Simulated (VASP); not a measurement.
W24Se48F (a cell with a defect): single point with PBE

System: W24Se48F (a cell with a defect).

```
W Se F
1.0
     9.74978    5.62904    0.00000
    -9.74978    5.62904    0.00000
     0.00000    0.00000   12.82612
W Se F
24 48 1
Direct
  0.00034 0.16730 0.74767
  0.16711 0.00030 0.74764
  0.33154 0.33371 0.74589
  0.00107 0.33241 0.25412
  0.16561 0.16581 0.25232
  0.33023 0.99698 0.25432
  0.00237 0.66912 0.74571
  0.16700 0.50030 0.74771
  0.33355 0.83385 0.74764
  0.99905 0.83226 0.25239
  0.16550 0.66581 0.25239
  0.33226 0.49881 0.25235
  0.50041 0.16715 0.74697
  0.66696 0.99828 0.74589
  0.83325 0.33370 0.74721
  0.49936 0.33241 0.25282
  0.66565 0.16611 0.25280
  0.83205 0.99901 0.25235
  0.50055 0.66709 0.74768
  0.66696 0.49999 0.74723
  0.83355 0.83374 0.74771
  0.49906 0.83237 0.25232
  0.66565 0.66783 0.25414
  0.83219 0.49895 0.25306
  0.99952 0.33351 0.87975
  0.16706 0.16720 0.87948
  0.33399 0.00074 0.87972
  0.99946 0.16510 0.38480
  0.16477 0.99913 0.38490
  0.33239 0.33266 0.38436
  0.00021 0.33345 0.61567
  0.16546 0.16580 0.61516
  0.33303 0.99978 0.61558
  0.99915 0.16626 0.12056
  0.16604 0.99907 0.12053
  0.33309 0.33259 0.12027
  0.00028 0.83332 0.87951
  0.16656 0.66703 0.87951
  0.33345 0.49984 0.87946
  0.99957 0.66632 0.38445
  0.16713 0.50031 0.38487
  0.33238 0.83152 0.38490
  0.00023 0.83459 0.61513
  0.16783 0.66698 0.61513
  0.33315 0.50102 0.61522
  0.99862 0.66537 0.12032
  0.16554 0.49892 0.12054
  0.33232 0.83279 0.12053
  0.49724 0.33336 0.87678
  0.66661 0.16397 0.87678
  0.83309 0.00020 0.87946
  0.49875 0.16549 0.38485
  0.66591 0.99915 0.38435
  0.83306 0.33267 0.38495
  0.49955 0.33344 0.61508
  0.66668 0.16629 0.61507
  0.83426 0.99989 0.61522
  0.49611 0.16286 0.12327
  0.66584 0.99983 0.12026
  0.83536 0.33275 0.12324
  0.50044 0.83381 0.87949
  0.66677 0.66627 0.87977
  0.83649 0.50324 0.87676
  0.49834 0.66622 0.38480
  0.66592 0.49982 0.38496
  0.83356 0.83390 0.38487
  0.49904 0.83221 0.61516
  0.66670 0.66696 0.61568
  0.83386 0.50062 0.61518
  0.49952 0.66591 0.12057
  0.66599 0.50214 0.12325
  0.83216 0.83229 0.12054
  0.66626 0.33304 0.00000
```

```json
{
 "Program": "VASP 6.6.1",
 "Task": "single point",
 "Functional": "PBE",
 "Potentials or basis": "VASP PAW PBE potentials, release 64 (W_sv, Se, F)",
 "Cutoff": "520 eV",
 "k mesh": "1 × 1 × 1, shifted",
 "Occupations": "fermi-dirac, width 0.01 eV",
 "Spin": "collinear spin",
 "Fixed moment": "1 μB",
 "Dipole correction": "no",
 "Further INCAR settings": "LREAL = Auto; ALGO = Normal; EDIFF = 1e-06; NBANDS = 362"
}
```

The pressure is 6.3 GPa and the largest force is 0.074 eV/Å. The net moment is 1.00 μB per cell and the site moments are W +0.02, +0.04, +0.01 (each value once); Se +0.01, +0.00 (each value once); F +0.03 μB. The valence electrons inside the program's atomic spheres are W 12.00, 12.01, 11.99 (each value once); Se 3.90, 3.91 (each value once); F 6.07.

Forces in eV/Å, atoms in the order of the input:
```
W    0.023 -0.054  0.018
W   -0.009 -0.061  0.018
W    0.013 -0.055 -0.012
W   -0.014  0.054  0.013
W    0.011  0.073 -0.010
W    0.001  0.035 -0.049
W   -0.001 -0.033  0.050
W   -0.011 -0.072  0.011
W    0.008 -0.060  0.018
W   -0.007  0.060 -0.018
W    0.009  0.061 -0.018
W   -0.023  0.056 -0.017
W   -0.001 -0.019  0.040
W   -0.013 -0.055 -0.013
W    0.010 -0.043 -0.008
W   -0.011  0.043  0.009
W    0.013  0.043  0.011
W    0.024  0.055 -0.018
W   -0.024 -0.053  0.018
W   -0.013 -0.043 -0.011
W    0.009 -0.072  0.011
W   -0.009  0.073 -0.011
W    0.014  0.055  0.013
W    0.002  0.019 -0.040
Se  -0.006  0.028  0.038
Se  -0.005  0.016  0.035
Se   0.001  0.019  0.039
Se   0.000 -0.033  0.060
Se  -0.012 -0.029  0.050
Se   0.008 -0.034  0.037
Se  -0.007  0.035 -0.032
Se  -0.003  0.031 -0.044
Se  -0.002  0.025 -0.050
Se   0.003 -0.018 -0.054
Se   0.002 -0.008 -0.030
Se   0.005 -0.030 -0.039
Se   0.005  0.011  0.025
Se  -0.002  0.011  0.025
Se   0.001  0.020  0.049
Se  -0.001 -0.031  0.051
Se   0.005 -0.030  0.034
Se   0.010 -0.031  0.051
Se  -0.013  0.031 -0.048
Se   0.015  0.031 -0.048
Se  -0.002  0.033 -0.059
Se   0.000 -0.015 -0.040
Se   0.005 -0.015 -0.038
Se  -0.003 -0.010 -0.030
Se  -0.004  0.018  0.053
Se   0.004  0.021  0.051
Se   0.003  0.020  0.049
Se  -0.001 -0.018  0.063
Se  -0.007 -0.034  0.038
Se   0.012 -0.031  0.037
Se  -0.013  0.021 -0.035
Se   0.011  0.022 -0.034
Se   0.004  0.033 -0.058
Se   0.000  0.002 -0.068
Se  -0.005 -0.029 -0.038
Se   0.004 -0.018 -0.049
Se   0.006  0.016  0.035
Se   0.007  0.027  0.037
Se   0.000 -0.003  0.073
Se   0.001 -0.032  0.059
Se  -0.017 -0.029  0.038
Se  -0.006 -0.030  0.034
Se   0.002  0.031 -0.043
Se   0.007  0.035 -0.033
Se   0.000  0.021 -0.054
Se  -0.003 -0.018 -0.052
Se  -0.002 -0.021 -0.050
Se  -0.006 -0.016 -0.037
F    0.000 -0.002  0.001
```

Stress tensor (GPa, compression positive):
```
 6.72  0.00  0.00
 0.00  6.62 -0.06
 0.00 -0.06  5.59
```

Wall time 19 min on 1 × NVIDIA H100 80GB with 1 thread of AMD EPYC 7R13 Processor (Zen 3), on a shared host, peak memory 4.6 GiB.

Caveat: the total moment is fixed, so each spin has its own Fermi level and the state may be an excited one.
